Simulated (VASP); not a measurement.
# Cr (Im-3m) in VASP: a series of runs

The runs below take Cr through single point, with PBE.

Everything below comes from runs of VASP 6.6.1. Logs are shortened: lines on timing, memory, paths and dates and some standing lists are left out, and cuts for length are marked.

## Step 1: The cell of the first run

The structure is cubic, space group Im-3m (No. 229). Conventional cell: a = 2.919 Å, b = 2.919 Å, c = 2.919 Å, α = 90.00°, β = 90.00°, γ = 90.00°. Cr (site symmetry m-3m) has 14 Cr at 2.53 to 2.92 Å within 3.3 Å.

## Step 2: Single point, PBE (12.43 Å³/atom)

The input, INCAR:

```
SYSTEM = Cr
ALGO = Normal ; EDIFF = 1E-6
ENCUT = 520 ; GGA = PE
ISIF = 2 ; ISMEAR = -1
LASPH = .True. ; LCHARG = .False.
LREAL = .False. ; LWAVE = .False.
NBANDS = 19 ; NELM = 80
PREC = Accurate ; SIGMA = 0.05
```

The input, KPOINTS:

```
k-points
0
Gamma
  11 11 11
  0 0 0
```

The input, POSCAR:

```
Cr
1.0
    2.9185693040      0.0000000000      0.0000000000
    0.0000000000      2.9185693040      0.0000000000
    0.0000000000      0.0000000000      2.9185693040
Cr
2
Direct
    0.0000000000      0.0000000000      0.0000000000
    0.5000000000      0.5000000000      0.5000000000
```

Potentials or basis: VASP PAW PBE potentials, release 64 (Cr_pv).

On the command line:

```sh
$ cat potpaw_PBE.64/Cr_pv/POTCAR > POTCAR
$ mpirun -np 1 vasp_std > vasp.out
```

OUTCAR:

```text
SYSTEM = Cr
   EDIFF = 1E-6
   ENCUT = 520
   GGA = PE
   ISIF = 2
   ISMEAR = -1
   LASPH = .True.
   LREAL = .False.
   NELM = 80
   PREC = Accurate

 ion  position               nearest neighbor table
   1  0.000  0.000  0.000-   2 2.53   2 2.53   2 2.53   2 2.53   2 2.53   2 2.53   2 2.53   2 2.53

   2  0.500  0.500  0.500-   1 2.53   1 2.53   1 2.53   1 2.53   1 2.53   1 2.53   1 2.53   1 2.53

  LATTYP: Found a simple cubic cell.
 ALAT       =     2.9185693040

  Lattice vectors:

 A1 = (   2.9185693040,   0.0000000000,   0.0000000000)
 A2 = (   0.0000000000,   2.9185693040,   0.0000000000)
 A3 = (   0.0000000000,   0.0000000000,   2.9185693040)

Analysis of symmetry for initial positions (statically):
=====================================================================
 Subroutine PRICEL returns following result:

  LATTYP: Found a body centered cubic cell.
 ALAT       =     2.9185693040

  Lattice vectors:

 A1 = (   1.4592846520,   1.4592846520,  -1.4592846520)
 A2 = (  -1.4592846520,   1.4592846520,   1.4592846520)
 A3 = (   1.4592846520,  -1.4592846520,   1.4592846520)

   2 primitive cells build up your supercell.

 Routine SETGRP: Setting up the symmetry group for a
 simple cubic supercell.

 Subroutine GETGRP returns: Found 48 space group operations
 (whereof 48 operations were pure point group operations)
 out of a pool of 48 trial point group operations.

The static configuration has the point symmetry O_h .

Analysis of symmetry for dynamics (positions and initial velocities):
=====================================================================
 Subroutine PRICEL returns following result:

  LATTYP: Found a body centered cubic cell.
 ALAT       =     2.9185693040

  Lattice vectors:

 A1 = (   1.4592846520,   1.4592846520,  -1.4592846520)
 A2 = (  -1.4592846520,   1.4592846520,   1.4592846520)
 A3 = (   1.4592846520,  -1.4592846520,   1.4592846520)

   2 primitive cells build up your supercell.

 Routine SETGRP: Setting up the symmetry group for a
 simple cubic supercell.

 Subroutine GETGRP returns: Found 48 space group operations
 (whereof 48 operations were pure point group operations)
 out of a pool of 48 trial point group operations.

The dynamic configuration has the point symmetry O_h .

 Subroutine INISYM returns: Found 48 space group operations
 (whereof 48 operations are pure point group operations),
 and found     2 'primitive' translations

----------------------------------------------------------------------------------------

                                     Primitive cell

  volume of cell :      12.4303

  direct lattice vectors                    reciprocal lattice vectors
     1.459284652  1.459284652 -1.459284652     0.342633632  0.342633632  0.000000000
    -1.459284652  1.459284652  1.459284652    -0.000000000  0.342633632  0.342633632
     1.459284652 -1.459284652  1.459284652     0.342633632  0.000000000  0.342633632

  length of vectors
     2.527555160  2.527555160  2.527555160     0.484557129  0.484557129  0.484557129

  position of ions in fractional coordinates (direct lattice)
     0.000000000  0.000000000  0.000000000

  ion indices of the primitive-cell ions
   primitive index   ion index
                 1           1

----------------------------------------------------------------------------------------

 KPOINTS: k-points

Automatic generation of k-mesh.
 Grid dimensions read from file:
 generate k-points for:   11   11   11

 Generating k-lattice:

  Cartesian coordinates                     Fractional coordinates (reciprocal lattice)
     0.031148512  0.000000000  0.000000000     0.090909091  0.000000000  0.000000000
     0.000000000  0.031148512  0.000000000     0.000000000  0.090909091  0.000000000
     0.000000000  0.000000000  0.031148512     0.000000000  0.000000000  0.090909091

  Length of vectors
     0.031148512  0.031148512  0.031148512

  Shift w.r.t. Gamma in fractional coordinates (k-lattice)
     0.000000000  0.000000000  0.000000000

 Subroutine IBZKPT returns following result:
 ===========================================

 Found     56 irreducible k-points:

 Following reciprocal coordinates:
            Coordinates               Weight
  0.000000  0.000000  0.000000      1.000000
  0.090909  0.000000  0.000000      6.000000
  0.181818  0.000000  0.000000      6.000000
  0.272727  0.000000  0.000000      6.000000
  0.363636  0.000000  0.000000      6.000000
  0.454545  0.000000  0.000000      6.000000
[... 16 lines left out ...]
  0.181818  0.090909  0.090909     24.000000
  0.272727  0.090909  0.090909     24.000000
 [... further k-points ...]
   k-points           NKPTS =     56   k-points in BZ     NKDIM =     56   number of bands    NBANDS=     19
   number of dos      NEDOS =    301   number of ions     NIONS =      2
   total plane-waves  NPLWV =  13824
   dimension x,y,z NGX =    24 NGY =   24 NGZ =   24
   dimension x,y,z NGXF=    48 NGYF=   48 NGZF=   48
   ions per type =               2
   NGX,Y,Z   is equivalent  to a cutoff of  13.67, 13.67, 13.67 a.u.
   NGXF,Y,Z  is equivalent  to a cutoff of  27.34, 27.34, 27.34 a.u.
 SYSTEM =  Cr
   PREC   = accura    normal or accurate (medium, high low for compatibility)
   ISTART =      0    job   : 0-new  1-cont  2-samecut
   ICHARG =      2    charge: 1-file 2-atom 10-const
   ISPIN  =      1    spin polarized calculation?
   LNONCOLLINEAR =      F non collinear calculations
   LSORBIT =      F    spin-orbit coupling
   LASPH  =      T    aspherical Exc in radial PAW
   ENCUT  =  520.0 eV  38.22 Ry    6.18 a.u.   5.43  5.43  5.43*2*pi/ulx,y,z
   NELM   =     80;   NELMIN=  2; NELMDL= -5     # of ELM steps
   EDIFF  = 0.1E-05   stopping-criterion for ELM
   LREAL  =      F    real-space projection
   EDIFFG = 0.1E-04   stopping-criterion for IOM
   NSW    =      0    number of steps for IOM
   IBRION =     -1    ionic relax: 0-MD 1-quasi-New 2-CG
   NFREE  =      0    steps in history (QN), initial steepest desc. (CG)
   ISIF   =      2    stress and relaxation
   ISYM   =      2    0-nonsym 1-usesym 2-fastsym
   POTIM  = 0.5000    time-step for ionic-motion
   TEBEG  =    0.0;   TEEND  =   0.0 temperature during run
   PSTRESS=    0.0 pullay stress
   NELECT =      24.0000    total number of electrons
   NUPDOWN=      -1.0000    fix difference up-down
   EMIN   =  10.00;   EMAX   =-10.00  energy-range for DOS
   EFERMI =   0.00;   METHOD = LEGACY
   ISMEAR =    -1;   SIGMA  =   0.05  broadening in eV -4-tet -1-fermi 0-gaus
   EFERMI_NEDOS =   21; number of points for ismear=-14 and -15
   IALGO  =     38    algorithm
   IMIX   =      4    mixing-type and parameters
     AMIX     =   0.40;   BMIX     =  1.00
     AMIX_MAG =   1.60;   BMIX_MAG =  1.00
  volume/ion in A,a.u.               =      12.43        83.88
  Fermi-wavevector in a.u.,A,eV,Ry     =   1.617988  3.057554 35.618480  2.617884
  Thomas-Fermi vector in A             =   2.712324
   LORBIT       =      0    0 simple, 1 ext, 2 COOP (PROOUT), +10 PAW based schemes
   GGA     = PE    functional components
   LHFCALC =     F    Hartree Fock is set to
   AEXX    =    0.0000 exact exchange contribution
   IVDW    =     0    specifies the selected vdW correction
   LEPSILON=     F    determine dielectric tensor
   LRPA    =     F    only Hartree local field effects (RPA)
 non-spin polarized calculation
  energy-cutoff  :      520.00
  volume of cell :       24.86
 maximum number of plane-waves:       691
 NGX is ok and might be reduce to    24
   NGX = 11   NGY = 11   NGZ = 11

 number of electron      24.0000009 magnetization

 Free energy of the ion-electron system (eV)
  ---------------------------------------------------
  ext. energy  EPLUGINS =         0.00000000
  ---------------------------------------------------
  free energy    TOTEN  =       -18.93969342 eV

  energy without entropy =      -18.92670604  energy(sigma->0) =      -18.93319973

 E-fermi :   9.9538     XC(G=0): -13.2525

 val. band max:        9.9315753937   @ k =   0.1818   0.1818   0.0909
 cond. band min:       9.9643581417   @ k =   0.3636   0.0000   0.0000
 fundamental gap:      0.0327827480
 Fermi energy:         9.9538164108

 k-point     1 :       0.0000    0.0000    0.0000
  band No.  band energies     occupation
      1     -33.3583      2.00000
      2     -33.3583      2.00000
      3     -33.3583      2.00000
      4     -32.8554      2.00000
      5     -32.8554      2.00000
      6     -32.8554      2.00000
[... 11 lines left out ...]
     18      17.0312      0.00000
     19      17.0353      0.00000

 k-point     2 :       0.0909    0.0000    0.0000
  band No.  band energies     occupation
      1     -33.3583      2.00000
      2     -33.3475      2.00000
      3     -33.3475      2.00000
      4     -32.8764      2.00000
      5     -32.8650      2.00000
      6     -32.8650      2.00000
[... 11 lines left out ...]
     18      17.0305      0.00000
     19      17.0352      0.00000

 k-point     3 :       0.1818    0.0000    0.0000
  band No.  band energies     occupation
      1     -33.3561      2.00000
      2     -33.3161      2.00000
      3     -33.3161      2.00000
      4     -32.9347      2.00000
      5     -32.8930      2.00000
      6     -32.8930      2.00000
[... 11 lines left out ...]
     18      17.0231      0.00000
     19      17.0817      0.00000

 k-point     4 :       0.2727    0.0000    0.0000
  band No.  band energies     occupation
      1     -33.3455      2.00000
      2     -33.2671      2.00000
      3     -33.2671      2.00000
      4     -33.0185      2.00000
      5     -32.9376      2.00000
      6     -32.9376      2.00000
[... 11 lines left out ...]
     18      15.4001      0.00000
     19      17.0358      0.00000

 k-point     5 :       0.3636    0.0000    0.0000
  band No.  band energies     occupation
      1     -33.3188      2.00000
      2     -33.2049      2.00000
      3     -33.2049      2.00000
      4     -33.1121      2.00000
      5     -32.9958      2.00000
      6     -32.9958      2.00000
[... 11 lines left out ...]
     18      13.7667      0.00000
     19      17.0348      0.00000

 k-point     6 :       0.4545    0.0000    0.0000
  band No.  band energies     occupation
      1     -33.2706      2.00000
      2     -33.1999      2.00000
      3     -33.1350      2.00000
      4     -33.1350      2.00000
      5     -33.0634      2.00000
      6     -33.0634      2.00000
[... 11 lines left out ...]
     18      12.6073      0.00000
     19      17.0345      0.00000

 k-point     7 :       0.0909    0.0909    0.0000
  band No.  band energies     occupation
      1     -33.3760      2.00000
      2     -33.3371      2.00000
      3     -33.3198      2.00000
      4     -32.9151      2.00000
      5     -32.8741      2.00000
      6     -32.8557      2.00000
[... 11 lines left out ...]
     18      17.0301      0.00000
     19      17.0351      0.00000

 k-point     8 :       0.1818    0.0909    0.0000
  band No.  band energies     occupation
      1     -33.3882      2.00000
      2     -33.3069      2.00000
      3     -33.2762      2.00000
      4     -32.9858      2.00000
      5     -32.9008      2.00000
      6     -32.8685      2.00000
[... 256 lines left out ...]
 k-point    20 :       0.4545    0.3636    0.0000
  band No.  band energies     occupation
      1     -33.5482      2.00000
      2     -33.5198      2.00000
      3     -33.1042      2.00000
      4     -33.0744      2.00000
      5     -32.9001      2.00000
      6     -32.8694      2.00000
[... 11 lines left out ...]
     18      12.6639      0.00000
     19      17.0283      0.00000

 k-point    21 :       0.4545    0.4545    0.0000
  band No.  band energies     occupation
      1     -33.5747      2.00000
      2     -33.5650      2.00000
      3     -33.0926      2.00000
      4     -33.0824      2.00000
      5     -32.8695      2.00000
      6     -32.8590      2.00000
[... 11 lines left out ...]
     18      12.5057      0.00000
     19      17.0261      0.00000

 k-point    22 :       0.0909    0.0909    0.0909
  band No.  band energies     occupation
      1     -33.3649      2.00000
      2     -33.3649      2.00000
      3     -33.2838      2.00000
      4     -32.9509      2.00000
      5     -32.8656      2.00000
      6     -32.8656      2.00000
[... 11 lines left out ...]
     18      17.0299      0.00000
     19      17.0351      0.00000

 k-point    23 :       0.1818    0.0909    0.0909
  band No.  band energies     occupation
      1     -33.3893      2.00000
      2     -33.3325      2.00000
      3     -33.2332      2.00000
      4     -33.0237      2.00000
      5     -32.8947      2.00000
      6     -32.8701      2.00000
[... 11 lines left out ...]
     18      17.0264      0.00000
     19      17.0350      0.00000

 k-point    24 :       0.2727    0.0909    0.0909
  band No.  band energies     occupation
      1     -33.3990      2.00000
      2     -33.2819      2.00000
      3     -33.1757      2.00000
      4     -33.1137      2.00000
      5     -32.9409      2.00000
      6     -32.8946      2.00000
[... 11 lines left out ...]
     18      15.8443      0.00000
     19      17.0355      0.00000

 [... further k-points ...]

------------------------ aborting loop because EDIFF is reached ----------------------------------------

  FORCE on cell =-STRESS in cart. coord.  units (eV):
  Direction    XX          YY          ZZ          XY          YZ          ZX
  --------------------------------------------------------------------------------------
  -------------------------------------------------------------------------------------
  Total       -2.5804118     -2.5804118     -2.5804118      0.0000000     -0.0000000     -0.0000000
  in kB     -166.2989732   -166.2989732   -166.2989732      0.0000000     -0.0000000     -0.0000000
  external PRESSURE =    -166.2989732 kB  Pullay stress =       0.0000000 kB

 VOLUME and BASIS-vectors are now :
 -----------------------------------------------------------------------------
  energy-cutoff  :      520.00
  volume of cell :       24.86
      direct lattice vectors                 reciprocal lattice vectors
     2.918569304  0.000000000  0.000000000     0.342633632  0.000000000  0.000000000
     0.000000000  2.918569304  0.000000000     0.000000000  0.342633632  0.000000000
     0.000000000  0.000000000  2.918569304     0.000000000  0.000000000  0.342633632

 POSITION                                       TOTAL-FORCE (eV/Angst)
 -----------------------------------------------------------------------------------
      0.00000      0.00000      0.00000        -0.000000     -0.000000     -0.000000
      1.45928      1.45928      1.45928         0.000000      0.000000      0.000000
 -----------------------------------------------------------------------------------
    total drift:                                0.000000      0.000000     -0.000000

  FREE ENERGIE OF THE ION-ELECTRON SYSTEM (eV)
  ---------------------------------------------------
  free  energy   TOTEN  =       -18.9396934222 eV

  energy  without entropy=      -18.9267060447  energy(sigma->0) =      -18.93319973
```

It took 24 s on 1 thread of Intel Xeon Platinum 8259CL at 2.50GHz (Skylake/Cascade Lake), shared host; peak memory 0.15 GiB.

Results:

```yaml
Free_energy: -18.9397 eV
Pressure: -16.6 GPa
Band_gap_on_the_k_mesh: zero (bands 12 and 13 overlap by 0.89 eV)
```

Caveat: the cell stands under tension; the run has no spin polarisation.

## Step 3: Single point, PBE

This run uses another cell than the first one, of 13.08 Å³/atom.

The input, INCAR:

```
PREC = Accurate
ENCUT = 520
EDIFF = 1E-7
ISMEAR = -1
SIGMA = 0.05
LREAL = F
LASPH = T
NELM = 60
ALGO = Normal
ISIF = 2
LWAVE = F
LCHARG = F
GGA = PE
NBANDS = 19
```

The input, KPOINTS:

```
regular mesh
0
Gamma
  11 11 11
```

The input, POSCAR:

```
Cr
1.0
    2.9688993551      0.0000000000      0.0000000000
    0.0000000000      2.9688993551      0.0000000000
    0.0000000000      0.0000000000      2.9688993551
Cr
2
Direct
    0.0000000000      0.0000000000      0.0000000000
    0.5000000000      0.5000000000      0.5000000000
```

Potentials or basis: VASP PAW PBE potentials, release 64 (Cr_pv).

On the command line:

```sh
$ cat potpaw_PBE.64/Cr_pv/POTCAR > POTCAR
$ mpirun -np 1 vasp_std > vasp.out
```

Run time: 23 s. Hardware: 1 thread of Intel Xeon Platinum 8259CL at 2.50GHz (Skylake/Cascade Lake), shared host; peak memory 0.15 GiB.

It converged, with:

```yaml
Free_energy: -18.7686 eV
Pressure: -25.0 GPa
Band_gap_on_the_k_mesh: zero (bands 12 and 13 overlap by 0.80 eV)
```

Levels at points of the mesh, in eV from the Fermi level:
```
           k point  band 10  band 11  band 12  band 13  band 14  band 15
(0.00, 0.00, 0.00)    -0.76    -0.76    -0.76     0.99     0.99     2.05
```

Caveat: the cell stands under tension; the run has no spin polarisation. Spin polarisation is off, so any magnetic state and its effect on volume and gap are missing.

## Step 4: Single point, PBE (13.74 Å³/atom)

This run uses another cell than the first one, of 13.74 Å³/atom.

The input, INCAR:

```
SYSTEM = Cr
  PREC = Accurate
  ENCUT = 520
  EDIFF = 1E-7
  ISMEAR = -1
  SIGMA = 0.05
  LREAL = .FALSE.
  LASPH = .TRUE.
  NELM = 60
  ALGO = Normal
  ISIF = 2
  LWAVE = .FALSE.
  LCHARG = .FALSE.
  GGA = PE
  NBANDS = 19
```

The input, KPOINTS:

```
regular mesh
0
G
  11 11 11
  0 0 0
```

The input, POSCAR:

```
Cr
1.0
    3.0175784883      0.0000000000      0.0000000000
    0.0000000000      3.0175784883      0.0000000000
    0.0000000000      0.0000000000      3.0175784883
Cr
2
Direct
    0.0000000000      0.0000000000      0.0000000000
    0.5000000000      0.5000000000      0.5000000000
```

On the command line:

```sh
$ cat potpaw_PBE.64/Cr_pv/POTCAR > POTCAR
$ mpirun -np 1 vasp_std > vasp.out
```

It took 18 s on 1 thread of Intel Xeon Platinum 8259CL at 2.50GHz (Skylake/Cascade Lake), shared host; peak memory 0.15 GiB.

The run converged. Its results:

```
Free energy            : -18.5391 eV
Pressure               : -31.0 GPa
Band gap on the k mesh : zero (bands 12 and 13 overlap by 0.72 eV)
```

Levels at points of the mesh, in eV from the Fermi level:
| k point | band 8 | band 9 | band 10 | band 11 | band 12 | band 13 | band 14 | band 15 | band 16 | band 17 |
| --- | --- | --- | --- | --- | --- | --- | --- | --- | --- | --- |
| (0.00, 0.00, 0.00) | -3.35 | -3.35 | -0.71 | -0.71 | -0.71 | 0.93 | 0.93 | 1.91 | 1.91 | 1.91 |

Caveat: the cell stands under tension; the run has no spin polarisation. Spin polarisation is off, so any magnetic state and its effect on volume and gap are missing.

## Step 5: Single point, PBE (14.39 Å³/atom)

This run uses another cell than the first one, of 14.39 Å³/atom.

The input, INCAR:

```
PREC     = Accurate       # precision mode
ENCUT    = 520            # plane-wave cutoff, eV
EDIFF    = 1E-7           # SCF threshold, eV
ISMEAR   = -1             # smearing method
SIGMA    = 0.05           # smearing width, eV
LREAL    = False          # projectors in reciprocal space
LASPH    = True           # aspherical terms in the spheres
NELM     = 60             # most SCF steps
ALGO     = Normal         # electronic algorithm
ISIF     = 2              # what is computed and relaxed
LWAVE    = False          # write WAVECAR
LCHARG   = False          # write CHGCAR
GGA      = PE             # functional
NBANDS   = 19             # bands
```

The input, KPOINTS:

```
regular mesh
0
Gamma
  11 11 11
```

The input, POSCAR:

```
Cr
1.0
    3.0647357691      0.0000000000      0.0000000000
    0.0000000000      3.0647357691      0.0000000000
    0.0000000000      0.0000000000      3.0647357691
Cr
2
Direct
    0.0000000000      0.0000000000      0.0000000000
    0.5000000000      0.5000000000      0.5000000000
```

On the command line:

```sh
$ cat potpaw_PBE.64/Cr_pv/POTCAR > POTCAR
$ mpirun -np 1 vasp_std > vasp.out
```

Wall time 26 s (1 thread of Intel Xeon Platinum 8259CL at 2.50GHz (Skylake/Cascade Lake), shared host); peak memory 0.15 GiB.

The run converged. Its results:

* Free energy: -18.2672 eV
* Pressure: -35.4 GPa
* Band gap on the k mesh: zero (bands 12 and 13 overlap by 0.66 eV)

Levels at points of the mesh, in eV from the Fermi level:
```csv
k point,band 8,band 9,band 10,band 11,band 12,band 13,band 14,band 15,band 16,band 17
"(0.00, 0.00, 0.00)",-3.12,-3.12,-0.67,-0.67,-0.67,0.87,0.87,1.79,1.79,1.79
```

Caveat: the cell stands under tension; the run has no spin polarisation. Spin polarisation is off, so any magnetic state and its effect on volume and gap are missing.

(Part 1 of 2 ends here.)
